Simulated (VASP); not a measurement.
## NaAl15N16 (a cell with a defect): single point with PBE

NaAl15N16 (a cell with a defect):

```xyz
32
Lattice="6.2595 0.0000 0.0000 -3.1298 5.4209 0.0000 0.0000 0.0000 10.0348" Properties=species:S:1:pos:R:3 pbc="T T T"
Al    1.5742    0.9001    2.5229
Al    1.5757    0.8990    7.5242
Al    0.0077    1.8040    9.9496
Al    0.0085    3.6066    2.5192
Al   -1.5228    4.5417    4.9474
Al    0.0074    3.6114    7.5311
Al   -1.5613    4.5153   10.0356
Al    4.7063    0.9019    2.5184
Al    3.1312    1.7602    4.9473
Al    4.7025    0.9006    7.5311
Al    3.1348    1.8075   10.0350
Al    3.1397    3.6101    2.5152
Al    1.5351    4.5343    4.9496
Al    3.1382    3.6109    7.4748
Al    1.5716    4.5150   10.0324
Na   -0.0151    1.8135    5.1063
N     1.6632    0.8480    4.3342
N     0.0240    1.7948    1.8364
N     1.5925    0.8887    9.4421
N     0.0194    1.7977    7.2453
N    -0.0011    3.7657    4.3247
N    -1.5605    4.4968    1.8666
N    -0.0063    3.6550    9.4475
N    -1.5418    4.5089    6.9086
N     4.5615    0.8276    4.3231
N     3.1508    1.8162    1.8661
N     4.6574    0.8909    9.4476
N     3.1507    1.7928    6.9090
N     3.1269    3.6163    4.4064
N     1.6004    4.4984    1.8643
N     3.1250    3.6180    9.3928
N     1.5799    4.5096    6.9236
```

```yaml
Program: VASP 6.6.1
Task: single point
Functional: PBE
Potentials_or_basis: VASP PAW PBE potentials, release 64 (Al, Na_pv, N)
Cutoff: 520 eV
k_mesh: 1 × 1 × 1, shifted
Occupations: gaussian, width 0.01 eV
Spin: no spin polarisation
```

* Largest force: 0.315 eV/Å

Forces in eV/Å, atoms in the order of the input:
```
Al   0.077 -0.048  0.036
Al   0.149 -0.090  0.004
Al  -0.119  0.072 -0.005
Al   0.140 -0.051  0.015
Al  -0.111  0.124 -0.010
Al   0.108 -0.104  0.003
Al  -0.125  0.078  0.005
Al   0.112 -0.096  0.011
Al  -0.170  0.028 -0.008
Al   0.141 -0.050  0.007
Al  -0.136  0.063  0.009
Al   0.080 -0.051  0.021
Al  -0.104  0.061  0.036
Al   0.148 -0.097  0.000
Al  -0.103  0.061  0.035
Na  -0.077  0.056  0.012
N    0.271 -0.158 -0.029
N   -0.196  0.110 -0.009
N    0.216 -0.118  0.051
N   -0.245  0.138  0.018
N    0.094 -0.130 -0.029
N   -0.163  0.104 -0.011
N    0.188 -0.107 -0.045
N   -0.179  0.097  0.065
N    0.163 -0.012 -0.018
N   -0.165  0.090 -0.009
N    0.188 -0.117 -0.046
N   -0.176  0.120  0.059
N    0.144 -0.078  0.007
N   -0.142  0.080 -0.026
N    0.169 -0.090  0.003
N   -0.180  0.116 -0.155
```

Levels at points of the mesh, in eV from the Fermi level:
```tsv
k point	band 63	band 64	band 65	band 66	band 67	band 68	band 69	band 70	band 71	band 72
(0.25, 0.25, 0.25)	-1.77	-1.54	-1.14	-0.46	-0.08	4.16	4.60	4.76	4.82	4.98
```

Run time: 8.5 min on 1 thread of Intel(R) Xeon(R) Processor (Emerald Rapids), with other jobs on the host, peak memory 0.48 GiB.

Caveat: the k points lie up to 0.58 Å⁻¹ apart; the cell carries a net charge on a neutralising background, which shifts energy and pressure; the cell is charged against a uniform background, so pressure and absolute levels hang on convention.
